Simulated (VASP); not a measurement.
TaSi14Ni16 (a cell with a defect): single point with PBEsol

TaSi14Ni16 (a cell with a defect):

```
CELL_PARAMETERS angstrom
-5.13841 3.39706 5.59850
5.13841 -3.39706 5.59850
5.13841 3.39706 -5.59850
ATOMIC_POSITIONS crystal
Si 0.16485 0.20458 0.78657
Si 0.16192 0.71580 0.27006
Si 0.67140 0.20302 0.29267
Si 0.33261 0.30009 0.22226
Si 0.82980 0.30504 0.71927
Si 0.83404 0.80366 0.19741
Si 0.32999 0.11664 0.53128
Si 0.33312 0.61797 0.04659
Si 0.82600 0.11454 0.03060
Si 0.82625 0.62145 0.53757
Si 0.16795 0.38397 0.47086
Si 0.17081 0.88516 0.95858
Si 0.66290 0.36546 0.96005
Si 0.67049 0.88333 0.46848
Ta 0.35274 0.74870 0.69610
Ni 0.46174 0.08745 0.87541
Ni 0.46810 0.60485 0.39062
Ni 0.97168 0.10296 0.38242
Ni 0.97330 0.60492 0.88233
Ni 0.03373 0.40772 0.13088
Ni 0.02862 0.89932 0.61064
Ni 0.52454 0.40813 0.62622
Ni 0.53635 0.90143 0.12536
Ni 0.03432 0.41939 0.63447
Ni 0.02924 0.92221 0.12184
Ni 0.52805 0.40070 0.13763
Ni 0.53294 0.92473 0.62697
Ni 0.47391 0.09523 0.37257
Ni 0.50057 0.57455 0.92061
Ni 0.96859 0.09458 0.86998
Ni 0.93885 0.59083 0.34450
```

```
Program                : VASP 6.6.1
Task                   : single point
Functional             : PBEsol
Potentials or basis    : VASP PAW PBE potentials, release 64 (Si, Ta_pv, Ni)
Cutoff                 : 520 eV
k mesh                 : 3 × 2 × 3
Occupations            : methfessel-paxton, width 0.1 eV
Spin                   : no spin polarisation
Dipole correction      : no
Further INCAR settings : LREAL = Auto; ALGO = Normal; EDIFF = 1e-06; NBANDS = 134
```

```
Pressure               : -6.1 GPa
Largest force          : 0.113 eV/Å
Band gap on the k mesh : zero (an odd number of electrons rules out a gap without spin polarisation)
```

Forces on the atoms (eV/Å):
```
Si  -0.064  0.001  0.016
Si  -0.047  0.026  0.016
Si  -0.060 -0.007  0.006
Si   0.054  0.004 -0.010
Si   0.063  0.004 -0.015
Si   0.062 -0.004 -0.040
Si  -0.081 -0.003 -0.013
Si  -0.073 -0.003 -0.017
Si  -0.078  0.006 -0.012
Si  -0.082  0.003 -0.018
Si   0.064  0.002  0.012
Si   0.059  0.008  0.024
Si   0.110 -0.006  0.023
Si   0.084 -0.008  0.024
Ta   0.076 -0.033 -0.013
Ni  -0.049  0.008 -0.011
Ni  -0.037 -0.053  0.018
Ni  -0.014 -0.004  0.006
Ni  -0.050  0.058  0.038
Ni   0.011  0.000 -0.012
Ni  -0.012  0.008 -0.003
Ni  -0.045 -0.011 -0.070
Ni  -0.022 -0.018  0.010
Ni   0.006  0.000 -0.018
Ni   0.033  0.050  0.036
Ni  -0.011 -0.018  0.041
Ni   0.035 -0.032 -0.040
Ni   0.005  0.011 -0.003
Ni   0.034 -0.033 -0.005
Ni   0.010 -0.001 -0.003
Ni   0.018  0.046  0.033
```

Stress tensor (GPa, compression positive):
```
-6.82 -0.19  0.31
-0.19 -7.13 -1.59
 0.31 -1.59 -4.47
```

Levels at points of the mesh, in eV from the Fermi level:
| k point | band 109 | band 110 | band 111 | band 112 | band 113 | band 114 | band 115 | band 116 | band 117 | band 118 |
| --- | --- | --- | --- | --- | --- | --- | --- | --- | --- | --- |
| (0.00, 0.00, 0.00) | -0.85 | -0.64 | -0.60 | -0.35 | -0.32 | 0.21 | 0.30 | 0.48 | 0.61 | 0.65 |
| (0.00, 0.50, 0.00) | -1.14 | -1.01 | -0.70 | -0.40 | -0.03 | 0.21 | 0.32 | 0.46 | 0.66 | 0.90 |

Wall time 77 min on 1 thread of Intel Xeon 8259CL, with other jobs on the host, peak memory 0.78 GiB.

Caveat: the k points lie up to 0.41 Å⁻¹ apart, too coarse for converged energies and pressures of a metal; the PAW data sets were made with another functional, which shifts forces and pressure a little; spin-orbit coupling is left out, which moves the levels of the heavy elements; an odd number of electrons without spin polarisation forces a metal; a magnetic or distorted state may lie lower. Spin polarisation is off, so any magnetic state and its effect on volume and gap are missing.
